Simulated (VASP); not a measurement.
# LiH (P-1) in VASP: relaxation of the atoms with RPBE

Aim: the relaxation of the atoms of LiH with RPBE.

Everything below comes from runs of VASP 6.6.1. Logs are shortened: lines on timing, memory, paths and dates and some standing lists are left out, and cuts for length are marked.

### Step 1. The cell of the first run

The typed cell holds 2 atoms: a = 2.888 Å, b = 2.834 Å, c = 2.853 Å, α = 56.45°, β = 56.71°, γ = 60.81°.

### Step 2. Relaxation of the atoms, RPBE

The input, INCAR:

```
SYSTEM = LiH
PREC = Accurate
ENCUT = 520
EDIFF = 1E-7
ISMEAR = 0
SIGMA = 0.01
LREAL = .False.
LASPH = .True.
NELM = 60
ALGO = Normal
ISIF = 2
LWAVE = .False.
LCHARG = .False.
GGA = RP
IBRION = 2
NSW = 30
EDIFFG = -0.01
```

The input, KPOINTS:

```
Automatic mesh
0
Gamma
  4 4 4
  0.61 0.05 0.21
```

The input, POSCAR:

```
LiH
1.0
    0.0221757995      2.1085425783      1.9732519356
    2.0637489422      0.0543850361      1.9410426991
    2.0095146373      2.0220990369      0.1086193410
Li H
1 1
Direct
    0.0000000000      0.0000000000      0.0000000000
    0.5000000000      0.5000000000      0.5000000000
```

Potentials or basis: VASP PAW PBE potentials, release 64 (Li_sv, H).

Started as:

```
$ cat potpaw_PBE.64/Li_sv/POTCAR potpaw_PBE.64/H/POTCAR > POTCAR
$ mpirun -np 1 vasp_std > vasp.out
```

OUTCAR:

```text
SYSTEM = LiH
   PREC = Accurate
   ENCUT = 520
   EDIFF = 1E-7
   ISMEAR = 0
   LREAL = .False.
   LASPH = .True.
   NELM = 60
   ISIF = 2
   GGA = RP
   IBRION = 2
   NSW = 30
   EDIFFG = -0.01

 ion  position               nearest neighbor table
   1  0.000  0.000  0.000-
   2  0.500  0.500  0.500-

  LATTYP: Found a triclinic cell.
 ALAT       =     4.9346773330
 B/A-ratio  =     1.0238042295
 C/A-ratio  =     1.4501268364
 COS(alpha) =     0.0014609209
 COS(beta)  =     0.5119993332
 COS(gamma) =     0.8552223294

  Lattice vectors:

 A1 = (  -2.0859247417,  -2.1629276144,  -3.9142946347)
 A2 = (  -2.0316904368,  -4.1306416152,  -2.0818712766)
 A3 = (  -2.1722175520,   3.8810429655,  -5.6058894153)

Analysis of symmetry for initial positions (statically):
=====================================================================
 Subroutine PRICEL returns:
 Original cell was already a primitive cell.

 Routine SETGRP: Setting up the symmetry group for a
 triclinic supercell.

 Subroutine GETGRP returns: Found  2 space group operations
 (whereof  2 operations were pure point group operations)
 out of a pool of  2 trial point group operations.

The static configuration has the point symmetry S_2 .

Analysis of symmetry for dynamics (positions and initial velocities):
=====================================================================
 Subroutine PRICEL returns:
 Original cell was already a primitive cell.

 Routine SETGRP: Setting up the symmetry group for a
 triclinic supercell.

 Subroutine GETGRP returns: Found  2 space group operations
 (whereof  2 operations were pure point group operations)
 out of a pool of  2 trial point group operations.

The dynamic configuration has the point symmetry S_2 .

 Subroutine INISYM returns: Found  2 space group operations
 (whereof  2 operations are pure point group operations),
 and found     1 'primitive' translations

----------------------------------------------------------------------------------------

                                     Primitive cell

  volume of cell :      15.6839

[... 84 lines left out ...]
   LSORBIT =      F    spin-orbit coupling
   LASPH  =      T    aspherical Exc in radial PAW
   ENCUT  =  520.0 eV  38.22 Ry    6.18 a.u.   5.37  5.27  5.30*2*pi/ulx,y,z
   NELM   =     60;   NELMIN=  2; NELMDL= -5     # of ELM steps
   EDIFF  = 0.1E-06   stopping-criterion for ELM
   LREAL  =      F    real-space projection
   EDIFFG = -.1E-01   stopping-criterion for IOM
   NSW    =     30    number of steps for IOM
   IBRION =      2    ionic relax: 0-MD 1-quasi-New 2-CG
   NFREE  =      1    steps in history (QN), initial steepest desc. (CG)
   ISIF   =      2    stress and relaxation
   ISYM   =      2    0-nonsym 1-usesym 2-fastsym
   POTIM  = 0.5000    time-step for ionic-motion
   TEBEG  =    0.0;   TEEND  =   0.0 temperature during run
   PSTRESS=    0.0 pullay stress
   NELECT =       4.0000    total number of electrons
   NUPDOWN=      -1.0000    fix difference up-down
   EMIN   =  10.00;   EMAX   =-10.00  energy-range for DOS
   EFERMI =   0.00;   METHOD = LEGACY
   ISMEAR =     0;   SIGMA  =   0.01  broadening in eV -4-tet -1-fermi 0-gaus
   EFERMI_NEDOS =   21; number of points for ismear=-14 and -15
   IALGO  =     38    algorithm
   IMIX   =      4    mixing-type and parameters
     AMIX     =   0.40;   BMIX     =  1.00
     AMIX_MAG =   1.60;   BMIX_MAG =  1.00
  volume/ion in A,a.u.               =       7.84        52.92
  Fermi-wavevector in a.u.,A,eV,Ry     =   1.038191  1.961896 14.664910  1.077840
  Thomas-Fermi vector in A             =   2.172664
   LORBIT       =      0    0 simple, 1 ext, 2 COOP (PROOUT), +10 PAW based schemes
   GGA     = RP    functional components
   LHFCALC =     F    Hartree Fock is set to
   AEXX    =    0.0000 exact exchange contribution
   IVDW    =     0    specifies the selected vdW correction
   LEPSILON=     F    determine dielectric tensor
   LRPA    =     F    only Hartree local field effects (RPA)
 conjugate gradient relaxation of ions
 non-spin polarized calculation
 Gauss-broadening in eV      SIGMA  =   0.01
  energy-cutoff  :      520.00
  volume of cell :       15.68
 maximum number of plane-waves:       435
 NGX is ok and might be reduce to    24

 number of electron       3.9999999 magnetization

 Free energy of the ion-electron system (eV)
  ---------------------------------------------------
  ext. energy  EPLUGINS =         0.00000000
  ---------------------------------------------------
  free energy    TOTEN  =        -5.98566184 eV

  energy without entropy =       -5.98566184  energy(sigma->0) =       -5.98566184

 E-fermi :   0.0406     XC(G=0):  -8.4591

 val. band max:       -0.0308995848   @ k =  -0.3475  -0.4875   0.0525
 cond. band min:       3.6364956170   @ k =   0.4025   0.0125  -0.4475
 fundamental gap:      3.6673952018
 Fermi energy:         0.0405644920

 k-point     1 :      -0.0975    0.0125    0.0525
  band No.  band energies     occupation
      1     -44.1869      2.00000
      2      -4.9191      2.00000
      3      14.1269      0.00000
      4      16.9378      0.00000
      5      18.0731      0.00000
      6      18.7451      0.00000
[... 199 lines left out ...]
 k-point    24 :      -0.3475    0.2625    0.3025
  band No.  band energies     occupation
      1     -44.1394      2.00000
      2      -1.3302      2.00000
      3       5.3142      0.00000
      4       7.8645      0.00000
      5      14.6571      0.00000
      6      18.4352      0.00000

 [... further k-points ...]

------------------------ aborting loop because EDIFF is reached ----------------------------------------

  FORCE on cell =-STRESS in cart. coord.  units (eV):
  Direction    XX          YY          ZZ          XY          YZ          ZX
  --------------------------------------------------------------------------------------
  -------------------------------------------------------------------------------------
  Total        0.0631134      0.0580408      0.6174600      0.0440918     -0.3734239     -0.1814596
  in kB        6.4473217      5.9291313     63.0763599      4.5041800    -38.1469618    -18.5369323
  external PRESSURE =      25.1509376 kB  Pullay stress =       0.0000000 kB

 VOLUME and BASIS-vectors are now :
 -----------------------------------------------------------------------------
  energy-cutoff  :      520.00
  volume of cell :       15.68
      direct lattice vectors                 reciprocal lattice vectors
     0.022175799  2.108542578  1.973251936    -0.249879500  0.234406092  0.259108349
     2.063748942  0.054385036  1.941042699     0.239806020 -0.252671965  0.267300742
     2.009514637  2.022099037  0.108619341     0.254112037  0.256904503 -0.277374222

 POSITION                                       TOTAL-FORCE (eV/Angst)
 -----------------------------------------------------------------------------------
      0.00000      0.00000      0.00000        -0.000000      0.000000      0.000000
      2.04772      2.09251      2.01146         0.000000     -0.000000     -0.000000
 -----------------------------------------------------------------------------------
    total drift:                                0.000000     -0.000000     -0.000000

  FREE ENERGIE OF THE ION-ELECTRON SYSTEM (eV)
  ---------------------------------------------------
  free  energy   TOTEN  =        -5.9856618441 eV

  energy  without entropy=       -5.9856618441  energy(sigma->0) =       -5.98566184

 reached required accuracy - stopping structural energy minimisation
```

OSZICAR:

```text
N       E                     dE             d eps       ncg     rms          rms(c)
DAV:   1    -0.139347228156E+01   -0.13935E+01   -0.14540E+03   792   0.599E+02
DAV:   2    -0.617306231094E+01   -0.47796E+01   -0.46334E+01  1146   0.677E+01
DAV:   3    -0.624326819267E+01   -0.70206E-01   -0.70206E-01   894   0.744E+00
DAV:   4    -0.624384336360E+01   -0.57517E-03   -0.57517E-03  1104   0.587E-01
DAV:   5    -0.624384503047E+01   -0.16669E-05   -0.16669E-05   888   0.246E-02    0.300E+00
DAV:   6    -0.604904604517E+01    0.19480E+00   -0.15587E-01   882   0.190E+00    0.152E+00
DAV:   7    -0.598323446671E+01    0.65812E-01   -0.21745E-01  1062   0.254E+00    0.236E-01
DAV:   8    -0.598565580244E+01   -0.24213E-02   -0.52163E-03   930   0.637E-01    0.436E-02
DAV:   9    -0.598566155026E+01   -0.57478E-05   -0.21721E-04  1206   0.102E-01    0.715E-03
DAV:  10    -0.598566187384E+01   -0.32358E-06   -0.63649E-06   888   0.208E-02    0.230E-03
DAV:  11    -0.598566165246E+01    0.22138E-06   -0.56318E-07  1116   0.466E-03    0.480E-04
DAV:  12    -0.598566188129E+01   -0.22882E-06   -0.28144E-08   582   0.175E-03    0.114E-04
DAV:  13    -0.598566184407E+01    0.37216E-07   -0.34461E-09   384   0.642E-04
   1 F= -.59856618E+01 E0= -.59856618E+01  d E =-.598566E+01
```

CONTCAR:

```text
LiH
   1.00000000000000
     0.0221757995000000    2.1085425782999998    1.9732519356000000
     2.0637489422000002    0.0543850361000000    1.9410426991000000
     2.0095146373000001    2.0220990368999998    0.1086193410000000
  Li              H
     1     1
Direct
     0.0000000000000000    0.0000000000000000    0.0000000000000000
     0.5000000000000000    0.5000000000000000    0.5000000000000000

  0.00000000E+00  0.00000000E+00  0.00000000E+00
  0.00000000E+00  0.00000000E+00  0.00000000E+00
```

It took 6.3 s on 1 thread of Intel Xeon Platinum 8259CL at 2.50GHz (Skylake/Cascade Lake), shared host; peak memory 0.13 GiB.

What came out:

| Item | Value |
| --- | --- |
| Free energy | -5.9857 eV |
| Band gap on the k mesh | 3.67 eV (least direct gap 3.69 eV) |

Final structure:
```yaml
crystal:
  lattice:
    - [0.02218, 2.10854, 1.97325]
    - [2.06375, 0.05439, 1.94104]
    - [2.00951, 2.02210, 0.10862]
  atoms:
    - { symbol: Li, position: [0.00000, 0.00000, 0.00000] }
    - { symbol: H, position: [0.50000, 0.50000, 0.50000] }
```

Levels at points of the mesh, in eV from the valence-band top:
```
            k point  band 1  band 2  band 3  band 4  band 5  band 6
(-0.10, 0.01, 0.05)  -44.16   -4.89   14.16   16.97   18.10   18.78
```

Caveat: the k points lie up to 0.72 Å⁻¹ apart; the cutoff is under 1.25 times the usual one of these potentials, so pressure, stress and relaxed cells hold a basis-set (Pulay) error; the PAW data sets were made with another functional, which shifts forces and pressure a little; a shifted mesh leaves out Γ, where band edges can lie.
